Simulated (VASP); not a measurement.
# Ba3SbS2 (P4/mmm) in VASP: a series of runs

Runs on Ba3SbS2. Level: PBE. Tasks: single point, relaxation of cell and atoms.

Program: VASP 6.6.1. These are calculated values, not measurements. Logs are shortened: lines on timing, memory, paths and dates and some standing lists are left out, and cuts for length are marked.

## 1. The cell of the first run

It takes space group P4/mmm (No. 123, tetragonal). Conventional cell: a = 3.978 Å, b = 3.978 Å, c = 14.803 Å, α = 90.00°, β = 90.00°, γ = 90.00°. Ba (site symmetry 4mm) has 9 Ba at 3.72 to 4.88 Å and 4 S at 4.12 Å and 1 Sb at 4.96 Å within 5.0 Å. Within 4.9 Å of Ba (site symmetry 4/mmm) lie 12 Ba at 3.72 to 3.98 Å. Within 4.5 Å of Sb (site symmetry 4/mmm) lie 8 S at 3.42 Å and 4 Sb at 3.98 Å. S (site symmetry 4mm) has 4 Sb at 3.42 Å and 5 S at 3.90 to 3.98 Å and 4 Ba at 4.12 Å within 4.5 Å.

The cell was generated, and may not be a known phase.

## 2. Single point, PBE

INCAR reads:

```
SYSTEM = Ba3SbS2
  PREC = Accurate
  ENCUT = 520
  EDIFF = 1E-6
  ISMEAR = 0
  SIGMA = 0.1
  LREAL = .FALSE.
  LASPH = .TRUE.
  NELM = 100
  ALGO = Normal
  ISIF = 2
  LWAVE = .FALSE.
  LCHARG = .FALSE.
  GGA = PE
  NBANDS = 32
```

KPOINTS reads:

```
regular mesh
0
G
  4 4 2
  0 0 0
```

POSCAR reads:

```
Ba3SbS2
1.0
    3.9780648200      0.0000000000      0.0000000000
    0.0000000000      3.9780648200      0.0000000000
    0.0000000000      0.0000000000     14.8031731200
Ba Sb S
3 1 2
Direct
    0.0000000000      0.0000000000      0.6647679800
    0.0000000000      0.0000000000      0.3352320200
    0.5000000000      0.5000000000      0.5000000000
    0.0000000000      0.0000000000      0.0000000000
    0.5000000000      0.5000000000      0.8681410000
    0.5000000000      0.5000000000      0.1318590000
```

Potentials or basis: VASP PAW PBE potentials, release 64 (Ba_sv, Sb, S).

Run with:

```bash
$ cat potpaw_PBE.64/Ba_sv/POTCAR potpaw_PBE.64/Sb/POTCAR potpaw_PBE.64/S/POTCAR > POTCAR
$ mpirun -np 1 vasp_std > vasp.out
```

OUTCAR:

```text
SYSTEM = Ba3SbS2
   PREC = Accurate
   ENCUT = 520
   EDIFF = 1E-6
   ISMEAR = 0
   LREAL = .FALSE.
   LASPH = .TRUE.
   NELM = 100
   ISIF = 2
   GGA = PE

 ion  position               nearest neighbor table
   1  0.000  0.000  0.665-   3 3.72   3 3.72   3 3.72   3 3.72
   2  0.000  0.000  0.335-   3 3.72   3 3.72   3 3.72   3 3.72
   3  0.500  0.500  0.500-   1 3.72   2 3.72   1 3.72   2 3.72   1 3.72   2 3.72   1 3.72   2 3.72

   4  0.000  0.000  0.000-
   5  0.500  0.500  0.868-
   6  0.500  0.500  0.132-

  LATTYP: Found a simple tetragonal cell.
 ALAT       =     3.9780648200
 C/A-ratio  =     3.7211995756

  Lattice vectors:

 A1 = (   3.9780648200,   0.0000000000,   0.0000000000)
 A2 = (   0.0000000000,   3.9780648200,   0.0000000000)
 A3 = (   0.0000000000,   0.0000000000,  14.8031731200)

Analysis of symmetry for initial positions (statically):
=====================================================================
 Subroutine PRICEL returns:
 Original cell was already a primitive cell.

 Routine SETGRP: Setting up the symmetry group for a
 simple tetragonal supercell.

 Subroutine GETGRP returns: Found 16 space group operations
 (whereof 16 operations were pure point group operations)
 out of a pool of 16 trial point group operations.

The static configuration has the point symmetry D_4h.

Analysis of symmetry for dynamics (positions and initial velocities):
=====================================================================
 Subroutine PRICEL returns:
 Original cell was already a primitive cell.

 Routine SETGRP: Setting up the symmetry group for a
 simple tetragonal supercell.

 Subroutine GETGRP returns: Found 16 space group operations
 (whereof 16 operations were pure point group operations)
 out of a pool of 16 trial point group operations.

The dynamic configuration has the point symmetry D_4h.

 Subroutine INISYM returns: Found 16 space group operations
 (whereof 16 operations are pure point group operations),
 and found     1 'primitive' translations

----------------------------------------------------------------------------------------

                                     Primitive cell

  volume of cell :     234.2602

  direct lattice vectors                    reciprocal lattice vectors
     3.978064820  0.000000000  0.000000000     0.251378508  0.000000000  0.000000000
     0.000000000  3.978064820  0.000000000     0.000000000  0.251378508  0.000000000
     0.000000000  0.000000000 14.803173120     0.000000000  0.000000000  0.067553084

  length of vectors
     3.978064820  3.978064820 14.803173120     0.251378508  0.251378508  0.067553084

  position of ions in fractional coordinates (direct lattice)
     0.000000000  0.000000000  0.664767980
     0.000000000  0.000000000  0.335232020
     0.500000000  0.500000000  0.500000000
     0.000000000  0.000000000  0.000000000
     0.500000000  0.500000000  0.868141000
     0.500000000  0.500000000  0.131859000

  ion indices of the primitive-cell ions
   primitive index   ion index
                 1           1
                 2           2
                 3           3
                 4           4
                 5           5
                 6           6

----------------------------------------------------------------------------------------

 KPOINTS: regular mesh

Automatic generation of k-mesh.
 Grid dimensions read from file:
 generate k-points for:    4    4    2

 Generating k-lattice:

  Cartesian coordinates                     Fractional coordinates (reciprocal lattice)
     0.062844627  0.000000000  0.000000000     0.250000000  0.000000000  0.000000000
     0.000000000  0.062844627  0.000000000     0.000000000  0.250000000  0.000000000
     0.000000000  0.000000000  0.033776542     0.000000000  0.000000000  0.500000000

  Length of vectors
     0.062844627  0.062844627  0.033776542

  Shift w.r.t. Gamma in fractional coordinates (k-lattice)
     0.000000000  0.000000000  0.000000000

 Subroutine IBZKPT returns following result:
 ===========================================

 Found     12 irreducible k-points:

 Following reciprocal coordinates:
            Coordinates               Weight
  0.000000  0.000000  0.000000      1.000000
  0.250000  0.000000  0.000000      4.000000
  0.500000  0.000000  0.000000      2.000000
  0.250000  0.250000  0.000000      4.000000
  0.500000  0.250000  0.000000      4.000000
  0.500000  0.500000  0.000000      1.000000
  0.000000  0.000000  0.500000      1.000000
  0.250000  0.000000  0.500000      4.000000
  0.500000  0.000000  0.500000      2.000000
  0.250000  0.250000  0.500000      4.000000
  0.500000  0.250000  0.500000      4.000000
  0.500000  0.500000  0.500000      1.000000
   k-points           NKPTS =     12   k-points in BZ     NKDIM =     12   number of bands    NBANDS=     32
   number of dos      NEDOS =    301   number of ions     NIONS =      6
   total plane-waves  NPLWV = 100800
   dimension x,y,z NGX =    30 NGY =   30 NGZ =  112
   dimension x,y,z NGXF=    60 NGYF=   60 NGZF=  224
   ions per type =               3   1   2
   NGX,Y,Z   is equivalent  to a cutoff of  12.54, 12.54, 12.58 a.u.
   NGXF,Y,Z  is equivalent  to a cutoff of  25.07, 25.07, 25.16 a.u.
 SYSTEM =  Ba3SbS2
   PREC   = accura    normal or accurate (medium, high low for compatibility)
   ISTART =      0    job   : 0-new  1-cont  2-samecut
   ICHARG =      2    charge: 1-file 2-atom 10-const
   ISPIN  =      1    spin polarized calculation?
   LNONCOLLINEAR =      F non collinear calculations
   LSORBIT =      F    spin-orbit coupling
   LASPH  =      T    aspherical Exc in radial PAW
   ENCUT  =  520.0 eV  38.22 Ry    6.18 a.u.   7.40  7.40 27.52*2*pi/ulx,y,z
   NELM   =    100;   NELMIN=  2; NELMDL= -5     # of ELM steps
   EDIFF  = 0.1E-05   stopping-criterion for ELM
   LREAL  =      F    real-space projection
   EDIFFG = 0.1E-04   stopping-criterion for IOM
   NSW    =      0    number of steps for IOM
   IBRION =     -1    ionic relax: 0-MD 1-quasi-New 2-CG
   NFREE  =      0    steps in history (QN), initial steepest desc. (CG)
   ISIF   =      2    stress and relaxation
   ISYM   =      2    0-nonsym 1-usesym 2-fastsym
   POTIM  = 0.5000    time-step for ionic-motion
   TEBEG  =    0.0;   TEEND  =   0.0 temperature during run
   PSTRESS=    0.0 pullay stress
   NELECT =      47.0000    total number of electrons
   NUPDOWN=      -1.0000    fix difference up-down
   EMIN   =  10.00;   EMAX   =-10.00  energy-range for DOS
   EFERMI =   0.00;   METHOD = LEGACY
   ISMEAR =     0;   SIGMA  =   0.10  broadening in eV -4-tet -1-fermi 0-gaus
   EFERMI_NEDOS =   21; number of points for ismear=-14 and -15
   IALGO  =     38    algorithm
   IMIX   =      4    mixing-type and parameters
     AMIX     =   0.40;   BMIX     =  1.00
     AMIX_MAG =   1.60;   BMIX_MAG =  1.00
  volume/ion in A,a.u.               =      39.04       263.48
  Fermi-wavevector in a.u.,A,eV,Ry     =   0.958388  1.811090 12.497049  0.918507
  Thomas-Fermi vector in A             =   2.087491
   LORBIT       =      0    0 simple, 1 ext, 2 COOP (PROOUT), +10 PAW based schemes
   GGA     = PE    functional components
   LHFCALC =     F    Hartree Fock is set to
   AEXX    =    0.0000 exact exchange contribution
   IVDW    =     0    specifies the selected vdW correction
   LEPSILON=     F    determine dielectric tensor
   LRPA    =     F    only Hartree local field effects (RPA)
 non-spin polarized calculation
 Gauss-broadening in eV      SIGMA  =   0.10
  energy-cutoff  :      520.00
  volume of cell :      234.26
 maximum number of plane-waves:      6368
 NGX is ok and might be reduce to    30

 number of electron      46.9999997 magnetization

 Free energy of the ion-electron system (eV)
  ---------------------------------------------------
  ext. energy  EPLUGINS =         0.00000000
  ---------------------------------------------------
  free energy    TOTEN  =       -15.80176869 eV

  energy without entropy =      -15.77417296  energy(sigma->0) =      -15.78797082

 E-fermi :   2.6258     XC(G=0):  -8.3772

 val. band max:        2.5948019811   @ k =   0.5000   0.2500   0.0000
 cond. band min:       2.6729722893   @ k =   0.2500   0.2500   0.0000
 fundamental gap:      0.0781703082
 Fermi energy:         2.6257926291

 k-point     1 :       0.0000    0.0000    0.0000
  band No.  band energies     occupation
      1     -26.0589      2.00000
      2     -26.0041      2.00000
      3     -25.4962      2.00000
      4     -11.6535      2.00000
      5     -11.2452      2.00000
      6     -11.1044      2.00000
[... 24 lines left out ...]
     31       4.9779      0.00000
     32       4.9779      0.00000

 k-point     2 :       0.2500    0.0000    0.0000
  band No.  band energies     occupation
      1     -26.0059      2.00000
      2     -25.9749      2.00000
      3     -25.4926      2.00000
      4     -11.7080      2.00000
      5     -11.5838      2.00000
      6     -11.2764      2.00000
[... 24 lines left out ...]
     31       4.8448      0.00000
     32       4.9927      0.00000

 k-point     3 :       0.5000    0.0000    0.0000
  band No.  band energies     occupation
      1     -25.9488      2.00000
      2     -25.9453      2.00000
      3     -25.4926      2.00000
      4     -11.9673      2.00000
      5     -11.8228      2.00000
      6     -11.6235      2.00000
[... 24 lines left out ...]
     31       4.3418      0.00000
     32       4.6036      0.00000

 k-point     4 :       0.2500    0.2500    0.0000
  band No.  band energies     occupation
      1     -25.9641      2.00000
      2     -25.9464      2.00000
      3     -25.4769      2.00000
      4     -11.6305      2.00000
      5     -11.5129      2.00000
      6     -11.5101      2.00000
[... 234 lines left out ...]
     31       4.2336      0.00000
     32       5.2370      0.00000

 k-point    11 :       0.5000    0.2500    0.5000
  band No.  band energies     occupation
      1     -25.9206      2.00000
      2     -25.9175      2.00000
      3     -25.4621      2.00000
      4     -11.7882      2.00000
      5     -11.7594      2.00000
      6     -11.7179      2.00000
[... 24 lines left out ...]
     31       4.4942      0.00000
     32       5.2034      0.00000

 k-point    12 :       0.5000    0.5000    0.5000
  band No.  band energies     occupation
      1     -25.8920      2.00000
      2     -25.8894      2.00000
      3     -25.4313      2.00000
      4     -11.8739      2.00000
      5     -11.8739      2.00000
      6     -11.5338      2.00000
[... 24 lines left out ...]
     31       4.3962      0.00000
     32       6.2350      0.00000

------------------------ aborting loop because EDIFF is reached ----------------------------------------

  FORCE on cell =-STRESS in cart. coord.  units (eV):
  Direction    XX          YY          ZZ          XY          YZ          ZX
  --------------------------------------------------------------------------------------
  -------------------------------------------------------------------------------------
  Total       -1.8024255     -1.8024255     -6.2193107      0.0000000      0.0000000      0.0000000
  in kB      -12.3273403    -12.3273403    -42.5357705      0.0000000      0.0000000      0.0000000
  external PRESSURE =     -22.3968170 kB  Pullay stress =       0.0000000 kB

 VOLUME and BASIS-vectors are now :
 -----------------------------------------------------------------------------
  energy-cutoff  :      520.00
  volume of cell :      234.26
      direct lattice vectors                 reciprocal lattice vectors
     3.978064820  0.000000000  0.000000000     0.251378508  0.000000000  0.000000000
     0.000000000  3.978064820  0.000000000     0.000000000  0.251378508  0.000000000
     0.000000000  0.000000000 14.803173120     0.000000000  0.000000000  0.067553084

 POSITION                                       TOTAL-FORCE (eV/Angst)
 -----------------------------------------------------------------------------------
      0.00000      0.00000      9.84068         0.000000     -0.000000      2.316616
      0.00000      0.00000      4.96250         0.000000     -0.000000     -2.316616
      1.98903      1.98903      7.40159         0.000000     -0.000000      0.000000
      0.00000      0.00000      0.00000         0.000000     -0.000000      0.000000
      1.98903      1.98903     12.85124        -0.000000      0.000000      0.695982
      1.98903      1.98903      1.95193        -0.000000      0.000000     -0.695982
 -----------------------------------------------------------------------------------
    total drift:                                0.000000      0.000000      0.000000

  FREE ENERGIE OF THE ION-ELECTRON SYSTEM (eV)
  ---------------------------------------------------
  free  energy   TOTEN  =       -15.8017686895 eV

  energy  without entropy=      -15.7741729578  energy(sigma->0) =      -15.78797082
```

Run time: 1.8 min. Hardware: 1 thread of Oxide Virtual Turin-like, shared host; peak memory 0.31 GiB.

Results:

* Free energy: -15.8018 eV
* Pressure: -2.2 GPa
* Largest force: 2.317 eV/Å
* Band gap on the k mesh: zero (an odd number of electrons rules out a gap without spin polarisation)

Forces in eV/Å, atoms in the order of the input:
```
Ba   0.000  0.000  2.317
Ba   0.000  0.000 -2.317
Ba   0.000  0.000  0.000
Sb   0.000  0.000  0.000
S    0.000  0.000  0.696
S    0.000  0.000 -0.696
```

Caveat: the k points lie up to 0.39 Å⁻¹ apart, too coarse for converged energies and pressures of a metal; spin-orbit coupling is left out, which moves the levels of the heavy elements; an odd number of electrons without spin polarisation forces a metal; a magnetic or distorted state may lie lower.

## 3. Single point, PBE

This run uses another cell than the first one, of 43.74 Å³/atom.

INCAR reads:

```
ALGO = Normal
EDIFF = 1E-6
ENCUT = 520
GGA = PE
ISIF = 2
ISMEAR = 0
LASPH = True
LCHARG = False
LREAL = False
LWAVE = False
NBANDS = 32
NELM = 60
PREC = Accurate
SIGMA = 0.1
```

KPOINTS reads:

```
k-points
0
Gamma
  4 4 2
```

POSCAR reads:

```
Ba3SbS2
1.0
    4.2067992104      0.0000000000      0.0000000000
    0.0000000000      4.2067992104      0.0000000000
    0.0000000000      0.0000000000     14.8300734374
Ba Sb S
3 1 2
Direct
    0.0000000000      0.0000000000      0.7669663632
    0.0000000000      0.0000000000      0.2330336368
    0.5000000000      0.5000000000      0.5000000000
    0.0000000000      0.0000000000      0.0000000000
    0.5000000000      0.5000000000      0.6996058505
    0.5000000000      0.5000000000      0.3003941495
```

Potentials or basis: VASP PAW PBE potentials, release 64 (Ba_sv, Sb, S).

Run with:

```bash
$ cat potpaw_PBE.64/Ba_sv/POTCAR potpaw_PBE.64/Sb/POTCAR potpaw_PBE.64/S/POTCAR > POTCAR
$ mpirun -np 1 vasp_std > vasp.out
```

Wall time 1.8 min (1 thread of Oxide Virtual Turin-like, shared host); peak memory 0.35 GiB.

The run converged. Its results:

```
Free energy            : -24.8130 eV
Pressure               : 0.4 GPa
Largest force          : 0.068 eV/Å
Band gap on the k mesh : zero (an odd number of electrons rules out a gap without spin polarisation)
```

Forces on the atoms (eV/Å):
```
Ba   0.000  0.000  0.027
Ba   0.000  0.000 -0.027
Ba   0.000  0.000  0.000
Sb   0.000  0.000  0.000
S    0.000  0.000  0.068
S    0.000  0.000 -0.068
```

Stress tensor (GPa, compression positive):
```
0.31 0.00 0.00
0.00 0.31 0.00
0.00 0.00 0.58
```

Levels at points of the mesh, in eV from the Fermi level:
| k point | band 19 | band 20 | band 21 | band 22 | band 23 | band 24 | band 25 | band 26 | band 27 | band 28 |
| --- | --- | --- | --- | --- | --- | --- | --- | --- | --- | --- |
| (0.00, 0.00, 0.00) | -1.66 | -1.55 | -1.55 | -1.31 | -1.13 | 0.46 | 1.28 | 1.39 | 1.39 | 1.41 |
| (0.50, 0.00, 0.00) | -2.24 | -2.17 | -1.68 | -1.41 | -0.50 | 0.29 | 0.96 | 1.19 | 1.75 | 2.22 |
| (0.50, 0.50, 0.00) | -2.36 | -2.36 | -1.88 | -0.80 | -0.80 | -0.45 | -0.09 | 2.27 | 2.27 | 3.12 |
| (0.00, 0.00, 0.50) | -1.66 | -1.54 | -1.54 | -1.45 | -0.95 | 0.46 | 1.28 | 1.39 | 1.39 | 1.42 |
| (0.50, 0.00, 0.50) | -2.24 | -2.17 | -1.80 | -1.28 | -0.50 | 0.28 | 0.91 | 1.26 | 1.76 | 2.09 |
| (0.50, 0.50, 0.50) | -2.35 | -2.35 | -1.89 | -0.80 | -0.80 | -0.54 | 0.05 | 2.28 | 2.28 | 3.03 |

Caveat: the k points lie up to 0.37 Å⁻¹ apart, too coarse for converged energies and pressures of a metal; spin-orbit coupling is left out, which moves the levels of the heavy elements; an odd number of electrons without spin polarisation forces a metal; a magnetic or distorted state may lie lower.

(Continued in part 2 of 2.)

The gap in the log of VASP goes by the Fermi energy; the results here count the filled bands.